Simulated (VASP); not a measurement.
# SbC30 (a cell with a defect) in VASP: further runs, part 2 of 3

VASP 6.6.1. The steps go on from the part before.

## Step 3: Single point, PBE

The input, INCAR:

```
SYSTEM = SbC30
  PREC = Accurate
  ENCUT = 520
  EDIFF = 1E-6
  ISMEAR = 0
  SIGMA = 0.01
  LREAL = Auto
  LASPH = .True.
  NELM = 120
  ALGO = Normal
  ISIF = 2
  LWAVE = .False.
  LCHARG = .False.
  GGA = PE
  NELECT = 124.0
  NBANDS = 84
  GGA_COMPAT = .False.
```

The input, KPOINTS:

```
Automatic mesh
0
Gamma
  1 1 1
  0.25 0.25 0.25
```

The input, POSCAR:

```
SbC30
1.0
   -3.5716218700      3.5716218700      3.5716218700
    3.5716218700     -3.5716218700      3.5716218700
    3.5716218700      3.5716218700     -3.5716218700
C Sb
30 1
Direct
    0.0040488894      0.0044359944      0.0040488894
    0.0040488894      0.2540488894      0.7544359944
    0.0009330221      0.5022878736      0.5071110117
    0.0009330221      0.7571110117      0.2522878736
    0.2558151848      0.0055442138      0.7555442138
    0.2522878736      0.2509330221      0.5071110117
    0.2522878736      0.7571110117      0.0009330221
    0.5003274644      0.0283878314      0.5003274644
    0.5071110117      0.2509330221      0.2522878736
    0.5071110117      0.5022878736      0.0009330221
    0.5003274644      0.7503274644      0.7783878314
    0.7555442138      0.0055442138      0.2558151848
    0.7544359944      0.2540488894      0.0040488894
    0.7555442138      0.5058151848      0.7555442138
    0.7783878314      0.7503274644      0.5003274644
    0.0036294152      0.0040185272      0.7540185272
    0.0025208184      0.2525208184      0.5022502239
   -0.0203284166      0.5077384581      0.2577384581
    0.0025208184      0.7522502239      0.0025208184
    0.2509533063      0.0071275230      0.5057770084
    0.2577384581      0.2296715834      0.2577384581
    0.2577384581      0.5077384581     -0.0203284166
    0.2509533063      0.7557770084      0.7571275230
    0.5057770084      0.0071275230      0.2509533063
    0.5022502239      0.2525208184      0.0025208184
    0.5057770084      0.5009533063      0.7571275230
    0.7540185272      0.0040185272      0.0036294152
    0.7540185272      0.2536294152      0.7540185272
    0.7571275230      0.5009533063      0.5057770084
    0.7571275230      0.7557770084      0.2509533063
    0.3790335342      0.6290335342      0.3790335342
```

Potentials or basis: VASP PAW PBE potentials, release 64 (C, Sb).

Started as:

```sh
> cat potpaw_PBE.64/C/POTCAR potpaw_PBE.64/Sb/POTCAR > POTCAR
> mpirun -np 1 vasp_std > vasp.out
```

Run time: 98 s. Hardware: 1 thread of Intel Xeon 8259CL, shared host; peak memory 0.33 GiB.

It converged, with:

```yaml
Free_energy: -276.0753 eV
Largest_force: 0.102 eV/Å
```

Forces in eV/Å, atoms in the order of the input:
```
C    0.005 -0.008  0.005
C    0.005  0.005 -0.008
C   -0.009  0.014  0.017
C   -0.009  0.017  0.014
C   -0.002 -0.003 -0.003
C    0.014 -0.009  0.017
C    0.014  0.017 -0.009
C    0.071 -0.018  0.071
C    0.017 -0.009  0.014
C    0.017  0.014 -0.009
C    0.071  0.071 -0.018
C   -0.003 -0.003 -0.002
C   -0.008  0.005  0.005
C   -0.003 -0.002 -0.003
C   -0.018  0.071  0.071
C    0.008 -0.005 -0.005
C    0.003  0.003  0.002
C    0.018 -0.071 -0.071
C    0.003  0.002  0.003
C   -0.017  0.009 -0.014
C   -0.071  0.018 -0.071
C   -0.071 -0.071  0.018
C   -0.017 -0.014  0.009
C   -0.014  0.009 -0.017
C    0.002  0.003  0.003
C   -0.014 -0.017  0.009
C   -0.005 -0.005  0.008
C   -0.005  0.008 -0.005
C    0.009 -0.017 -0.014
C    0.009 -0.014 -0.017
Sb   0.000  0.000  0.000
```

Levels at points of the mesh, in eV from the Fermi level:
```csv
k point,band 59,band 60,band 61,band 62,band 63,band 64,band 65,band 66,band 67,band 68
"(0.25, 0.25, 0.25)",-2.72,-1.84,-1.84,0.00,0.00,3.94,4.72,4.72,5.02,5.20
```

Caveat: the k points lie up to 1.24 Å⁻¹ apart, too coarse for converged energies, forces and pressures; the cell carries a net charge on a neutralising background, which shifts energy and pressure; the cell is charged against a uniform background, so pressure and absolute levels hang on convention; spin-orbit coupling is left out, which moves the levels of the heavy elements.

## Step 4: Single point, PBE

The input, INCAR:

```
PREC     = Accurate       # precision mode
ENCUT    = 520            # plane-wave cutoff, eV
EDIFF    = 1E-6           # SCF threshold, eV
ISMEAR   = -1             # smearing method
SIGMA    = 0.01           # smearing width, eV
LREAL    = Auto         
LASPH    = True           # aspherical terms in the spheres
NELM     = 120            # most SCF steps
ALGO     = Normal         # electronic algorithm
ISIF     = 2              # what is computed and relaxed
LWAVE    = False          # write WAVECAR
LCHARG   = False          # write CHGCAR
GGA      = PE             # functional
NELECT   = 126.0        
NBANDS   = 84             # bands
GGA_COMPAT= False
```

KPOINTS is that of step 3.

The input, POSCAR:

```
SbC30
1.0
   -3.5716218665      3.5716218665      3.5716218665
    3.5716218665     -3.5716218665      3.5716218665
    3.5716218665      3.5716218665     -3.5716218665
C Sb
30 1
Direct
    0.0047508668      0.0040530152      0.0047508668
    0.0047508668      0.2547508668      0.7540530152
   -0.0013023779      0.5017100229      0.5069701136
   -0.0013023779      0.7569701136      0.2517100229
    0.2549502230      0.0053479494      0.7553479494
    0.2517100229      0.2486976221      0.5069701136
    0.2517100229      0.7569701136     -0.0013023779
    0.4979347089      0.0244521173      0.4979347089
    0.5069701136      0.2486976221      0.2517100229
    0.5069701136      0.5017100229     -0.0013023779
    0.4979347089      0.7479347089      0.7744521173
    0.7553479494      0.0053479494      0.2549502230
    0.7540530152      0.2547508668      0.0047508668
    0.7553479494      0.5049502230      0.7553479494
    0.7744521173      0.7479347089      0.4979347089
    0.0039964492      0.0033046948      0.7533046948
    0.0027269480      0.2527269480      0.5031161581
   -0.0163777011      0.5101446147      0.2601446147
    0.0027269480      0.7531161581      0.0027269480
    0.2510950121      0.0093607960      0.5063414894
    0.2601446147      0.2336222989      0.2601446147
    0.2601446147      0.5101446147     -0.0163777011
    0.2510950121      0.7563414894      0.7593607960
    0.5063414894      0.0093607960      0.2510950121
    0.5031161581      0.2527269480      0.0027269480
    0.5063414894      0.5010950121      0.7593607960
    0.7533046948      0.0033046948      0.0039964492
    0.7533046948      0.2539964492      0.7533046948
    0.7593607960      0.5010950121      0.5063414894
    0.7593607960      0.7563414894      0.2510950121
    0.3790400609      0.6290400609      0.3790400609
```

Started as:

```sh
> cat potpaw_PBE.64/C/POTCAR potpaw_PBE.64/Sb/POTCAR > POTCAR
> mpirun -np 1 vasp_std > vasp.out
```

Run time: 96 s. Hardware: 1 thread of Intel Xeon 8259CL, shared host; peak memory 0.33 GiB.

Results (log left out):

```yaml
Free_energy: -253.3869 eV
Largest_force: 0.141 eV/Å
```

Forces in eV/Å, atoms in the order of the input:
```
C    0.014  0.003  0.014
C    0.014  0.014  0.003
C   -0.008  0.014  0.026
C   -0.008  0.026  0.014
C   -0.011 -0.001 -0.001
C    0.014 -0.008  0.026
C    0.014  0.026 -0.008
C    0.097 -0.031  0.097
C    0.026 -0.008  0.014
C    0.026  0.014 -0.008
C    0.097  0.097 -0.031
C   -0.001 -0.001 -0.011
C    0.003  0.014  0.014
C   -0.001 -0.011 -0.001
C   -0.031  0.097  0.097
C    0.006 -0.005 -0.005
C    0.001  0.001  0.012
C    0.017 -0.098 -0.098
C    0.001  0.012  0.001
C   -0.019  0.004 -0.021
C   -0.098  0.017 -0.098
C   -0.098 -0.098  0.017
C   -0.019 -0.021  0.004
C   -0.021  0.004 -0.019
C    0.012  0.001  0.001
C   -0.021 -0.019  0.004
C   -0.005 -0.005  0.006
C   -0.005  0.006 -0.005
C    0.004 -0.019 -0.021
C    0.004 -0.021 -0.019
Sb  -0.006 -0.006 -0.006
```

Levels at points of the mesh, in eV from the Fermi level:
| k point | band 61 | band 62 | band 63 | band 64 | band 65 | band 66 |
| --- | --- | --- | --- | --- | --- | --- |
| (0.25, 0.25, 0.25) | -2.31 | -0.32 | -0.32 | 3.79 | 4.35 | 4.38 |

Caveat: the k points lie up to 1.24 Å⁻¹ apart, too coarse for converged energies, forces and pressures; the cell carries a net charge on a neutralising background, which shifts energy and pressure; the cell is charged against a uniform background, so pressure and absolute levels hang on convention; spin-orbit coupling is left out, which moves the levels of the heavy elements.

(Continued in part 3 of 3.)
